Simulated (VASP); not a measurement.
Write the native input for VASP 6.6.1 that does the following.

```yaml
Task: single point
Functional: PBE
Potentials_or_basis: VASP PAW PBE potentials, release 64 (Fe)
Cutoff: 520 eV
k_mesh: 26 × 26 × 26
Occupations: fermi-dirac, width 0.1 eV
Spin: no spin polarisation
Dipole_correction: no
Further_INCAR_settings: ALGO = Normal; EDIFF = 1e-06; NBANDS = 10
```

The structure of Fe lies in POSCAR:

```
Fe
1.0
    0.0000000000      1.7703730756      1.7703730756
    1.7703730756      0.0000000000      1.7703730756
    1.7703730756      1.7703730756      0.0000000000
Fe
1
Direct
    0.0000000000      0.0000000000      0.0000000000
```

This cell differs from its parent crystal: volume scaled by 1.08.

One way to write it, as run:

INCAR

```
PREC = Accurate ; ENCUT = 520
EDIFF = 1E-6 ; ISMEAR = -1
SIGMA = 0.1 ; LREAL = F
LASPH = T ; NELM = 100
ALGO = Normal ; ISIF = 2
LWAVE = F ; LCHARG = F
GGA = PE ; NBANDS = 10
```

KPOINTS

```
regular mesh
0
Gamma
  26 26 26
```

Potentials or basis: VASP PAW PBE potentials, release 64 (Fe).

Command:

```console
$ cat potpaw_PBE.64/Fe/POTCAR > POTCAR
$ mpirun -np 1 vasp_std > vasp.out
```

Results of the run:

```json
{
 "Pressure": "-18.4 GPa",
 "Band gap on the k mesh": "zero (band 4 reaches 7.05 eV, above the bottom of band 5 at 5.18 eV)"
}
```

Caveat: the run has no spin polarisation.

It took 37 s on 1 thread of Intel(R) Xeon(R) Platinum 8259CL CPU @ 2.50GHz (Skylake/Cascade Lake), with other jobs on the host, peak memory 0.17 GiB.
